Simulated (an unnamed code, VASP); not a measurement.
## Two plane-wave programs on Li

```
Li
1.0
     4.85189    0.00000    0.00000
    -2.42594    4.20186    0.00000
     0.00000    0.00000   24.95190
Li
6
Direct
  0.16667 0.33333 0.40211
  0.50000 0.00000 0.44444
  0.83333 0.66667 0.47865
  0.16667 0.33333 0.52135
  0.50000 0.00000 0.55556
  0.83333 0.66667 0.59789
```

Alike in both runs: functional PBE; k mesh 9 × 9 × 1; occupations fermi-dirac, width 0.08 eV; collinear spin.

The unnamed code relaxed the structure, and its values are those at the end. VASP's run is a single point on that final structure, the one shown.

|  | VASP | unnamed code |
| --- | --- | --- |
| version | VASP 6.6.1 | unnamed code |
| potentials or method | VASP PAW PBE potentials, release 64 (Li_sv) | PAW with the unnamed code's default frozen-core files, scalar-relativistic |
| plane-wave cutoff (eV) | 800 | 420 |
| valence electrons in the cell | 18 | 18 |

|  | VASP | unnamed code | unnamed code less VASP |
| --- | --- | --- | --- |
| gap on the k mesh at the Fermi level (eV) | none | none | - |
| net moment per atom (μB) | 0.00 | 0.00 | 0.000 |

A gap of «none» marks a metal or a gap that the smearing closes. With one functional, cell and mesh, what is left measures potentials, basis and numerics. The unnamed code's warnings: seeded moment not kept, stress scf threshold loose.

How long it took:

|  | unnamed code | VASP |
| --- | --- | --- |
| wall time | 81 s | not given |
| run on | 2 threads | 4 cores (one MPI rank each) |
| processor | Arm Neoverse V2 | AMD EPYC 7R43 (Zen 3) |
| launch command | `dft run input.yaml --threads 2 --pin off --max-ram 5120MiB --backend cpu --events-out ev --progress --plain --runs-dir out` | `mpirun -np 4 vasp_std > vasp.out` |

Each run was timed once on a shared host, so it is rough. The unnamed code's time covers its whole relaxation, of 4 steps. The unnamed code was a development build. These times show the scale of the cost.
